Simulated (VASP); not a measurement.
# CuGe4 in VASP: further runs

The runs below take CuGe4 through single point, with PBE+D3(BJ).

All numbers are computed with VASP 6.6.1; they aren't measurements. Logs are shortened: lines on timing, memory, paths and dates and some standing lists are left out, and cuts for length are marked.

### Step 1. The cell of the first run

The cell holds a slab with vacuum, 5 atoms: a = 4.030 Å, b = 4.030 Å, c = 21.598 Å, α = 90.00°, β = 90.00°, γ = 120.00°.

### Step 2. Single point, PBE+D3(BJ)

INCAR

```
SYSTEM = CuGe4
PREC = Accurate
ENCUT = 520
EDIFF = 1E-7
ISMEAR = 0
SIGMA = 0.1
LREAL = .False.
LASPH = .True.
NELM = 100
ALGO = Normal
ISIF = 2
LWAVE = .False.
LCHARG = .False.
LDIPOL = .True.
IDIPOL = 3
DIPOL = 0.5 0.5 0.328
GGA = PE
IVDW = 12
NBANDS = 42
```

KPOINTS

```
Automatic mesh
0
Gamma
  9 9 1
  0 0 0
```

POSCAR

```
CuGe4
1.0
    4.0303587933      0.0000000000      0.0000000000
   -2.0151793967      3.4903931014      0.0000000000
    0.0000000000      0.0000000000     21.5984134729
Ge Cu
4 1
Direct
    0.3333333333      0.6666666667      0.1851987881
    0.0000000000      0.0000000000      0.2232892499
    0.0000000000      0.0000000000      0.3443139757
    0.6666666667      0.3333333333      0.3795840599
    1.1111111111      1.2222222222      0.5092232115
```

Potentials or basis: VASP PAW PBE potentials, release 64 (Ge_d, Cu).

Launch:

```bash
$ cat potpaw_PBE.64/Ge_d/POTCAR potpaw_PBE.64/Cu/POTCAR > POTCAR
$ mpirun -np 1 vasp_std > vasp.out
```

OUTCAR:

```text
SYSTEM = CuGe4
   PREC = Accurate
   ENCUT = 520
   EDIFF = 1E-7
   ISMEAR = 0
   LREAL = .False.
   LASPH = .True.
   NELM = 100
   ISIF = 2
   GGA = PE
   IVDW = 12
 IVDW          = 12

 ion  position               nearest neighbor table
   1  0.333  0.667  0.185-   2 2.47   2 2.47   2 2.47
   2  0.000  0.000  0.223-   1 2.47   1 2.47   1 2.47   3 2.61
   3  0.000  0.000  0.344-   4 2.45   4 2.45   4 2.45   2 2.61
   4  0.667  0.333  0.380-   3 2.45   3 2.45   3 2.45
   5  0.111  0.222  0.509-

  LATTYP: Found a hexagonal cell.
 ALAT       =     4.0303587933
 C/A-ratio  =     5.3589307009

  Lattice vectors:

 A1 = (   4.0303587933,   0.0000000000,   0.0000000000)
 A2 = (  -2.0151793967,   3.4903931014,   0.0000000000)
 A3 = (   0.0000000000,   0.0000000000,  21.5984134729)

Analysis of symmetry for initial positions (statically):
=====================================================================
 Subroutine PRICEL returns:
 Original cell was already a primitive cell.

 Routine SETGRP: Setting up the symmetry group for a
 hexagonal supercell.

 Subroutine GETGRP returns: Found  2 space group operations
 (whereof  2 operations were pure point group operations)
 out of a pool of 24 trial point group operations.

The static configuration has the point symmetry C_1h.

Analysis of symmetry for dynamics (positions and initial velocities):
=====================================================================
 Subroutine PRICEL returns:
 Original cell was already a primitive cell.

 Routine SETGRP: Setting up the symmetry group for a
 hexagonal supercell.

 Subroutine GETGRP returns: Found  2 space group operations
 (whereof  2 operations were pure point group operations)
 out of a pool of 24 trial point group operations.

The dynamic configuration has the point symmetry C_1h.

 Subroutine INISYM returns: Found  2 space group operations
 (whereof  2 operations are pure point group operations),
 and found     1 'primitive' translations

----------------------------------------------------------------------------------------

                                     Primitive cell

  volume of cell :     303.8365

  direct lattice vectors                    reciprocal lattice vectors
     4.030358793  0.000000000  0.000000000     0.248116868  0.143250340  0.000000000
    -2.015179397  3.490393101  0.000000000     0.000000000  0.286500681  0.000000000
     0.000000000  0.000000000 21.598413473     0.000000000  0.000000000  0.046299697

  length of vectors
     4.030358793  4.030358793 21.598413473     0.286500681  0.286500681  0.046299697

  position of ions in fractional coordinates (direct lattice)
     0.333333333  0.666666667  0.185198788
     0.000000000  0.000000000  0.223289250
     0.000000000  0.000000000  0.344313976
     0.666666667  0.333333333  0.379584060
     0.111111111  0.222222222  0.509223212

  ion indices of the primitive-cell ions
   primitive index   ion index
                 1           1
                 2           2
                 3           3
                 4           4
                 5           5

----------------------------------------------------------------------------------------

 KPOINTS: Automatic mesh

Automatic generation of k-mesh.
 Grid dimensions read from file:
 generate k-points for:    9    9    1

 Generating k-lattice:

  Cartesian coordinates                     Fractional coordinates (reciprocal lattice)
     0.027568541  0.015916704  0.000000000     0.111111111  0.000000000  0.000000000
     0.000000000  0.031833409  0.000000000     0.000000000  0.111111111  0.000000000
     0.000000000  0.000000000  0.046299697     0.000000000  0.000000000  1.000000000

  Length of vectors
     0.031833409  0.031833409  0.046299697

  Shift w.r.t. Gamma in fractional coordinates (k-lattice)
     0.000000000  0.000000000  0.000000000

 Subroutine IBZKPT returns following result:
 ===========================================

 Found     25 irreducible k-points:

 Following reciprocal coordinates:
            Coordinates               Weight
  0.000000  0.000000  0.000000      1.000000
  0.111111 -0.000000  0.000000      4.000000
  0.000000  0.111111  0.000000      2.000000
  0.222222 -0.000000  0.000000      4.000000
  0.000000  0.222222  0.000000      2.000000
  0.333333  0.000000  0.000000      4.000000
[... 16 lines left out ...]
 -0.222222 -0.444444  0.000000      4.000000
  0.444444  0.333333  0.000000      4.000000
   k-points           NKPTS =     25   k-points in BZ     NKDIM =     25   number of bands    NBANDS=     42
   number of dos      NEDOS =    301   number of ions     NIONS =      5
   total plane-waves  NPLWV = 145800
   dimension x,y,z NGX =    30 NGY =   30 NGZ =  162
   dimension x,y,z NGXF=    60 NGYF=   60 NGZF=  324
   ions per type =               4   1
   NGX,Y,Z   is equivalent  to a cutoff of  12.37, 12.37, 12.47 a.u.
   NGXF,Y,Z  is equivalent  to a cutoff of  24.75, 24.75, 24.94 a.u.
 SYSTEM =  CuGe4
   PREC   = accura    normal or accurate (medium, high low for compatibility)
   ISTART =      0    job   : 0-new  1-cont  2-samecut
   ICHARG =      2    charge: 1-file 2-atom 10-const
   ISPIN  =      1    spin polarized calculation?
   LNONCOLLINEAR =      F non collinear calculations
   LSORBIT =      F    spin-orbit coupling
   LASPH  =      T    aspherical Exc in radial PAW
   ENCUT  =  520.0 eV  38.22 Ry    6.18 a.u.   7.49  7.49 40.16*2*pi/ulx,y,z
   NELM   =    100;   NELMIN=  2; NELMDL= -5     # of ELM steps
   EDIFF  = 0.1E-06   stopping-criterion for ELM
   LREAL  =      F    real-space projection
   EDIFFG = 0.1E-05   stopping-criterion for IOM
   NSW    =      0    number of steps for IOM
   IBRION =     -1    ionic relax: 0-MD 1-quasi-New 2-CG
   NFREE  =      0    steps in history (QN), initial steepest desc. (CG)
   ISIF   =      2    stress and relaxation
   ISYM   =      2    0-nonsym 1-usesym 2-fastsym
   POTIM  = 0.5000    time-step for ionic-motion
   TEBEG  =    0.0;   TEEND  =   0.0 temperature during run
   PSTRESS=    0.0 pullay stress
   NELECT =      67.0000    total number of electrons
   NUPDOWN=      -1.0000    fix difference up-down
   EMIN   =  10.00;   EMAX   =-10.00  energy-range for DOS
   EFERMI =   0.00;   METHOD = LEGACY
   ISMEAR =     0;   SIGMA  =   0.10  broadening in eV -4-tet -1-fermi 0-gaus
   EFERMI_NEDOS =   21; number of points for ismear=-14 and -15
   IALGO  =     38    algorithm
   IMIX   =      4    mixing-type and parameters
     AMIX     =   0.40;   BMIX     =  1.00
     AMIX_MAG =   1.60;   BMIX_MAG =  1.00
  volume/ion in A,a.u.               =      60.77       410.08
  Fermi-wavevector in a.u.,A,eV,Ry     =   0.989054  1.869040 13.309585  0.978227
  Thomas-Fermi vector in A             =   2.120625
   LORBIT       =      0    0 simple, 1 ext, 2 COOP (PROOUT), +10 PAW based schemes
   GGA     = PE    functional components
   LHFCALC =     F    Hartree Fock is set to
   AEXX    =    0.0000 exact exchange contribution
   IVDW    =    12    specifies the selected vdW correction
   LEPSILON=     F    determine dielectric tensor
   LRPA    =     F    only Hartree local field effects (RPA)
 non-spin polarized calculation
 Gauss-broadening in eV      SIGMA  =   0.10
  energy-cutoff  :      520.00
  volume of cell :      303.84
 maximum number of plane-waves:      8229
 NGX is ok and might be reduce to    30

 dipolmoment           0.000000      0.000000      0.125691 electrons x Angstroem

 number of electron      67.0000014 magnetization

 dipolmoment           0.000000      0.000000     -0.007792 electrons x Angstroem

 Free energy of the ion-electron system (eV)
  ---------------------------------------------------
  ext. energy  EPLUGINS =         0.00000000
  ---------------------------------------------------
  free energy    TOTEN  =       -17.88765198 eV

  energy without entropy =      -17.86347281  energy(sigma->0) =      -17.87556240

 E-fermi :  -1.3386     XC(G=0):  -4.5812

 val. band max:       -1.3499047840   @ k =  -0.4444   0.3333   0.0000
 cond. band min:      -1.3092367262   @ k =   0.0000   0.0000   0.0000
 fundamental gap:      0.0406680578
 Fermi energy:        -1.3386103371

 k-point     1 :       0.0000    0.0000    0.0000
  band No.  band energies     occupation
      1     -25.8315      2.00000
      2     -25.8302      2.00000
      3     -25.7873      2.00000
      4     -25.7744      2.00000
      5     -25.7731      2.00000
      6     -25.7003      2.00000
[... 34 lines left out ...]
     41       2.8006      0.00000
     42       2.8019      0.00000

 k-point     2 :       0.1111   -0.0000    0.0000
  band No.  band energies     occupation
      1     -25.8359      2.00000
      2     -25.8336      2.00000
      3     -25.7919      2.00000
      4     -25.7683      2.00000
      5     -25.7641      2.00000
      6     -25.6960      2.00000
[... 34 lines left out ...]
     41       2.7813      0.00000
     42       3.3198      0.00000

 k-point     3 :       0.0000    0.1111    0.0000
  band No.  band energies     occupation
      1     -25.8350      2.00000
      2     -25.8346      2.00000
      3     -25.7920      2.00000
      4     -25.7673      2.00000
      5     -25.7648      2.00000
      6     -25.6961      2.00000
[... 34 lines left out ...]
     41       2.7933      0.00000
     42       3.3253      0.00000

 k-point     4 :       0.2222   -0.0000    0.0000
  band No.  band energies     occupation
      1     -25.8422      2.00000
      2     -25.8391      2.00000
      3     -25.7996      2.00000
      4     -25.7560      2.00000
      5     -25.7517      2.00000
      6     -25.6860      2.00000
[... 844 lines left out ...]
     41       3.7001      0.00000
     42       4.1060      0.00000

 k-point    23 :      -0.2222   -0.4444    0.0000
  band No.  band energies     occupation
      1     -25.8595      2.00000
      2     -25.8370      2.00000
      3     -25.8156      2.00000
      4     -25.7362      2.00000
      5     -25.7151      2.00000
      6     -25.6960      2.00000
[... 34 lines left out ...]
     41       3.4961      0.00000
     42       4.3159      0.00000

 k-point    24 :       0.4444    0.3333    0.0000
  band No.  band energies     occupation
      1     -25.8592      2.00000
      2     -25.8368      2.00000
      3     -25.8163      2.00000
      4     -25.7369      2.00000
      5     -25.7139      2.00000
      6     -25.6955      2.00000
[... 34 lines left out ...]
     41       3.6440      0.00000
     42       4.0618      0.00000

 [... further k-points ...]

------------------------ aborting loop because EDIFF is reached ----------------------------------------

 vacuum level on the upper side and lower side of the slab       (xc-potential included)        -0.160        -0.026

 Edisp (eV)   -1.20355

 E8    (eV) :    -0.5545

  FORCE on cell =-STRESS in cart. coord.  units (eV):
  Direction    XX          YY          ZZ          XY          YZ          ZX
  --------------------------------------------------------------------------------------
  -------------------------------------------------------------------------------------
  Total      -2.48394    -1.40451    -2.70786     0.00000     0.16245    -0.00000
  in kB     -13.09822    -7.40623   -14.27894     0.00000     0.85664    -0.00000
  external pressure =      -11.59 kB  Pullay stress =        0.00 kB

 VOLUME and BASIS-vectors are now :
 -----------------------------------------------------------------------------
  energy-cutoff  :      520.00
  volume of cell :      303.84
      direct lattice vectors                 reciprocal lattice vectors
     4.030358793  0.000000000  0.000000000     0.248116868  0.143250340  0.000000000
    -2.015179397  3.490393101  0.000000000     0.000000000  0.286500681  0.000000000
     0.000000000  0.000000000 21.598413473     0.000000000  0.000000000  0.046299697

 POSITION                                       TOTAL-FORCE (eV/Angst)
 -----------------------------------------------------------------------------------
     -0.00000      2.32693      4.00000        -0.000000      0.052031      0.174935
      0.00000      0.00000      4.82269         0.000000     -0.052599     -0.012923
      0.00000      0.00000      7.43664         0.000000     -0.029460     -0.194653
      2.01518      1.16346      8.19841         0.000000     -0.034519      0.790644
     -0.00000      0.77564     10.99841        -0.000000      0.064547     -0.758003
 -----------------------------------------------------------------------------------
    total drift:                               -0.000003     -0.000003      0.001379

  FREE ENERGIE OF THE ION-ELECTRON SYSTEM (eV)
  ---------------------------------------------------
  free  energy   TOTEN  =       -19.0912038756 eV

  energy  without entropy=      -19.0670247087  energy(sigma->0) =      -19.07911429

 vacuum level on the upper side and lower side of the slab         3.050         3.173
```

It took 8.6 min on 1 thread of Intel Xeon 6975P-C (Granite Rapids), shared host; peak memory 0.55 GiB.

What came out:

```yaml
Free_energy: -19.0912 eV
Largest_force: 0.791 eV/Å
Band_gap_on_the_k_mesh: zero (an odd number of electrons rules out a gap without spin polarisation)
Dispersion_energy_per_atom: -0.241 eV
```

Forces on the atoms (eV/Å):
```
Ge   0.000  0.052  0.175
Ge   0.000 -0.053 -0.013
Ge   0.000 -0.029 -0.195
Ge   0.000 -0.035  0.791
Cu   0.000  0.065 -0.758
```

Caveat: an odd number of electrons without spin polarisation forces a metal; a magnetic or distorted state may lie lower.

### Step 3. Single point, PBE+D3(BJ)

INCAR

```
  ALGO = Normal
  DIPOL = 0.5 0.5 0.328
  EDIFF = 1E-6
  ENCUT = 520
  GGA = PE
  IDIPOL = 3
  ISIF = 2
  ISMEAR = 0
  IVDW = 12
  LASPH = True
  LCHARG = False
  LDIPOL = True
  LREAL = False
  LWAVE = False
  NBANDS = 42
  NELM = 100
  PREC = Accurate
  SIGMA = 0.1
```

KPOINTS

```
k-points
0
Gamma
  9 9 1
```

POSCAR, as its differences from that of step 2:

```diff
@@ -12,2 +12,2 @@
     0.6666666667      0.3333333333      0.3795840599
-    1.1111111111      1.2222222222      0.5092232115
+    1.5555555556      0.7777777778      0.5092232115
```

Potentials or basis: VASP PAW PBE potentials, release 64 (Ge_d, Cu).

Launch:

```bash
$ cat potpaw_PBE.64/Ge_d/POTCAR potpaw_PBE.64/Cu/POTCAR > POTCAR
$ mpirun -np 1 vasp_std > vasp.out
```

Wall time 7.2 min (1 thread of Intel Xeon 6975P-C (Granite Rapids), shared host); peak memory 0.55 GiB.

The run converged. Its results:

```
Free energy                : -19.0892 eV
Largest force              : 0.818 eV/Å
Band gap on the k mesh     : zero (an odd number of electrons rules out a gap without spin polarisation)
Dispersion energy per atom : -0.241 eV
```

Forces in eV/Å, atoms in the order of the input:
```
Ge  -0.021 -0.012  0.163
Ge   0.018  0.010  0.034
Ge   0.036  0.021 -0.257
Ge  -0.090 -0.052  0.811
Cu   0.058  0.033 -0.751
```

Levels at points of the mesh, in eV from the Fermi level:
| k point | band 30 | band 31 | band 32 | band 33 | band 34 | band 35 | band 36 | band 37 |
| --- | --- | --- | --- | --- | --- | --- | --- | --- |
| (0.00, 0.00, 0.00) | -0.88 | -0.54 | -0.53 | 0.05 | 0.05 | 0.71 | 1.18 | 1.77 |

Caveat: an odd number of electrons without spin polarisation forces a metal; a magnetic or distorted state may lie lower.

### Step 4. Single point, PBE+D3(BJ)

INCAR

```
SYSTEM = CuGe4
PREC = Accurate ; ENCUT = 520
EDIFF = 1E-7 ; ISMEAR = 0
SIGMA = 0.1 ; LREAL = .FALSE.
LASPH = .TRUE. ; NELM = 100
ALGO = Normal ; ISIF = 2
LWAVE = .FALSE. ; LCHARG = .FALSE.
LDIPOL = .TRUE. ; IDIPOL = 3
DIPOL = 0.5 0.5 0.328 ; GGA = PE
IVDW = 12 ; NBANDS = 42
```

KPOINTS

```
regular mesh
0
G
  9 9 1
  0 0 0
```

POSCAR, as its differences from that of step 3:

```diff
@@ -12,2 +12,2 @@
     0.6666666667      0.3333333333      0.3795840599
-    1.5555555556      0.7777777778      0.5092232115
+    0.7777777778      0.5555555556      0.5092232115
```

Launch:

```bash
$ cat potpaw_PBE.64/Ge_d/POTCAR potpaw_PBE.64/Cu/POTCAR > POTCAR
$ mpirun -np 1 vasp_std > vasp.out
```

Run time: 6.2 min. Hardware: 1 thread of Intel Xeon 6975P-C (Granite Rapids), shared host; peak memory 0.56 GiB.

Results (log left out):

- Free energy: -19.3887 eV
- Largest force: 0.903 eV/Å
- Band gap on the k mesh: zero (an odd number of electrons rules out a gap without spin polarisation)
- Dispersion energy per atom: -0.229 eV

Forces in eV/Å, atoms in the order of the input:
```
Ge   0.000 -0.060  0.157
Ge   0.000  0.054  0.044
Ge   0.000  0.003 -0.283
Ge   0.000  0.213  0.877
Cu   0.000 -0.210 -0.795
```

Levels at points of the mesh, in eV from the Fermi level:
```csv
k point,band 30,band 31,band 32,band 33,band 34,band 35,band 36,band 37
"(0.00, 0.00, 0.00)",-0.84,-0.53,-0.49,0.06,0.07,0.73,1.19,1.70
```

Caveat: an odd number of electrons without spin polarisation forces a metal; a magnetic or distorted state may lie lower.

(Part 1 of 2 ends here.)

The gap in the log of VASP goes by the Fermi energy; the results here count the filled bands.